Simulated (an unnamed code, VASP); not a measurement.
## Two plane-wave programs on AlN

Contents of INCAR:

```
SYSTEM = AlN
  PREC = Accurate
  ENCUT = 520
  EDIFF = 1E-6
  ISMEAR = 0
  SIGMA = 0.02
  LREAL = .False.
  LASPH = .True.
  NELM = 120
  ALGO = Normal
  ISIF = 2
  LWAVE = .False.
  LCHARG = .False.
  LDIPOL = .True.
  IDIPOL = 3
  DIPOL = 0.5 0.5 0.500
  GGA = PE
  IVDW = 12
  NBANDS = 11
  GGA_COMPAT = .False.
  NELMDL = -8
```

File KPOINTS:

```
Automatic mesh
0
Gamma
  9 9 1
  0 0 0
```

POSCAR

```
AlN
1.0
    3.0770000000      0.0000000000      0.0000000000
   -1.5385000000      2.6647601674      0.0000000000
    0.0000000000      0.0000000000     28.0000000000
Al N
1 1
Direct
    0.3333333333      0.6666666667      0.5101964286
    0.6666666667      0.3333333333      0.4898035714
```

Input for the unnamed code:

```yaml
crystal:
  lattice:
    - [3.077, 0.0, 0.0]
    - [-1.5385, 2.6647601674, 0.0]
    - [0.0, 0.0, 28.0]
  atoms:
    - { symbol: Al, position: [0.3333333333, 0.6666666667, 0.5101964286] }
    - { symbol: "N", position: [0.6666666667, 0.3333333333, 0.4898035714] }
  periodic: [true, true, false]
basis:
  ecutwfc: 420
kpoints:
  mp_grid: { grid: [9, 9, 1] }
hamiltonian:
  xc: pbe
  dispersion: d3bj
scf:
  occupations: { method: gaussian, width: 0.02 }
output:
  forces: true
  stress: true
  eigenvalues: true
```

Alike in both runs: task single point; functional PBE; dispersion D3(BJ); k mesh 9 × 9 × 1; occupations gaussian, width 0.02 eV; no spin polarisation.

|  | VASP | unnamed code |
| --- | --- | --- |
| version | VASP 6.6.1 | unnamed code |
| potentials or method | VASP PAW PBE potentials, release 64 (Al, N) | scalar-relativistic, plane waves, PAW |
| plane-wave cutoff (eV) | 520 | 420 |
| valence electrons in the cell | 8 | 8 |

|  | VASP | unnamed code | unnamed code less VASP |
| --- | --- | --- | --- |
| gap on the k mesh at the Fermi level (eV) | 1.49 | 1.50 | +0.004 |
| least direct gap on the mesh (eV) | 1.49 | 1.50 | +0.004 |
| rms of the force components (eV/Å) | 1.910 | 1.900 | -0.0095 |

Atom by atom the forces differ by 0.010 eV/Å (rms over components).

Run times:

- unnamed code: 3 s of wall time on 1 thread of an Arm Neoverse V1, started by `dft run input.yaml --threads 1 --pin off --max-ram 3072MiB --backend cpu --events-out ev --progress --plain --runs-dir out`.

Each run was timed once on a host shared with other jobs, which can slow it. A run may also have computed things that aren't shown. The unnamed code was a development build. These times show the scale of the cost.
